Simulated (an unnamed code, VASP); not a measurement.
## BP in VASP and in the unnamed code

POSCAR

```
BP
1.0
    3.2175800203      0.0000000000      0.0000000000
   -1.6087900101      2.7865060363      0.0000000000
    0.0000000000      0.0000000000     21.4000000000
B P
1 1
Direct
    0.3333333333      0.6666666667      0.6585048832
    0.0000000000      0.0000000000      0.6581721378
```

INCAR.step1

```
SYSTEM = BP
PREC = Accurate ; ENCUT = 420
EDIFF = 1E-5 ; ISMEAR = 0
SIGMA = 0.04 ; LREAL = .False.
LASPH = .True. ; NELM = 120
ALGO = Normal ; ISIF = 2
LWAVE = .True. ; LCHARG = .False.
LDIPOL = .True. ; IDIPOL = 3
DIPOL = 0.5 0.5 0.658 ; NBANDS = 11
GGA = PE ; GGA_COMPAT = .False.
NELMDL = -8
```

The input INCAR.step2:

```
SYSTEM = BP
PREC = Accurate ; ENCUT = 420
EDIFF = 1E-6 ; ISMEAR = 0
SIGMA = 0.04 ; LREAL = .False.
LASPH = .True. ; NELM = 120
ALGO = Normal ; ISIF = 2
LWAVE = .False. ; LCHARG = .False.
LDIPOL = .True. ; IDIPOL = 3
DIPOL = 0.5 0.5 0.658 ; GGA = PE
LHFCALC = .True. ; HFSCREEN = 0.2079
PRECFOCK = Normal ; NBANDS = 11
ISTART = 1 ; GGA_COMPAT = .False.
```

KPOINTS

```
regular mesh
0
Gamma
  6 6 1
  0 0 0
```

Input for the unnamed code:

```yaml
crystal:
  lattice:
    - [3.2175800203, 0.0, 0.0]
    - [-1.6087900101, 2.7865060363, 0.0]
    - [0.0, 0.0, 21.4]
  atoms:
    - { symbol: B, position: [0.3333333333, 0.6666666667, 0.6585048832] }
    - { symbol: P, position: [0.0, 0.0, 0.6581721378] }
basis:
  ecutwfc: 420
kpoints:
  mp_grid: { grid: [6, 6, 1] }
hamiltonian:
  xc: hse06
  pseudopotentials: { kind: paw, paw: { folder: soft_1 } }
scf:
  occupations: { method: gaussian, width: 0.04 }
  n_extra_bands: 6
  max_iter: 160
output:
  eigenvalues: true
  write_density: true
  write_potential: true
  elf: true
  volumetric_format: npy
efield:
  axis: 3
  dipole_correction: true
```

Alike in both runs: task single point; functional HSE06; k mesh 6 × 6 × 1; occupations gaussian, width 0.04 eV; no spin polarisation.

|  | VASP | unnamed code |
| --- | --- | --- |
| version | VASP 6.6.1 | unnamed code |
| potentials or method | VASP PAW PBE potentials, release 64 (B, P) | scalar-relativistic, plane waves, PAW |
| plane-wave cutoff (eV) | 420 | 420 |
| valence electrons in the cell | 8 | 8 |

```csv
,VASP,unnamed code,unnamed code less VASP
gap on the k mesh at the Fermi level (eV),1.38,1.37,-0.012
least direct gap on the mesh (eV),1.38,1.37,-0.012
```

The unnamed code's warnings: xc potential rough in thin density.

Time and hardware:

|  | VASP | unnamed code |
| --- | --- | --- |
| wall time | not given | 10 s |
| run on | 1 core | 2 threads |
| processor | Intel Xeon 8259CL | Intel Xeon Platinum 8559C (Emerald Rapids) |
| launch command | `mpirun -np 1 vasp_std > vasp.out` | `dft run input.yaml --threads 2 --pin off --max-ram 5120MiB --backend cpu --events-out ev --progress --plain --runs-dir out` |

Each time is that of a single run on a host shared with other jobs, which can slow it. A run may also have computed things that aren't shown. The unnamed code was a development build.
